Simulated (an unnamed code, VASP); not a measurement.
**CoSi2: VASP beside the unnamed code**

```
Co Si
1.0
     0.00000    2.65624    2.65624
     2.65624    0.00000    2.65624
     2.65624    2.65624    0.00000
Co Si
1 2
Direct
  0.00000 0.00000 0.00000
  0.25000 0.25000 0.25000
  0.75000 0.75000 0.75000
```

Alike in both runs: functional PBEsol; k mesh 14 × 14 × 14; occupations gaussian, width 0.1 eV; no spin polarisation.

The unnamed code relaxed the structure, and its values are those at the end. VASP's run is a single point on that final structure, the one shown.

```csv
,VASP,unnamed code
version,VASP 6.6.1,unnamed code
potentials or method,"VASP PAW PBE potentials, release 64 (Co, Si)","scalar-relativistic, plane waves, PAW"
plane-wave cutoff (eV),600,420
valence electrons in the cell,17,25
```

```csv
,VASP,unnamed code,unnamed code less VASP
gap on the k mesh at the Fermi level (eV),none,none,-
pressure (GPa),0.0,0.0,-0.02
```

VASP's potentials were made for PBE, not for PBEsol. A gap of «none» marks a metal or a gap that the smearing closes. VASP's potentials hold 17 valence electrons a cell and the unnamed code's 25, so a difference there can come from the potentials and not from the codes.

How long it took:

|  | VASP | unnamed code |
| --- | --- | --- |
| wall time | not given | 5.5 s |
| run on | 1 core | 2 threads |
| processor | Intel Xeon 8259CL | AMD EPYC 9R45 (Zen 5) |
| launch command | `mpirun -np 1 vasp_std > vasp.out` | `dft run input.yaml --threads 2 --pin off --max-ram 5120MiB --backend cpu --events-out ev --progress --plain --runs-dir out` |

Each run was timed once on a host shared with other jobs, which can slow it. The unnamed code's time covers its whole relaxation, of 5 steps. The unnamed code was a development build. These times show the scale of the cost.
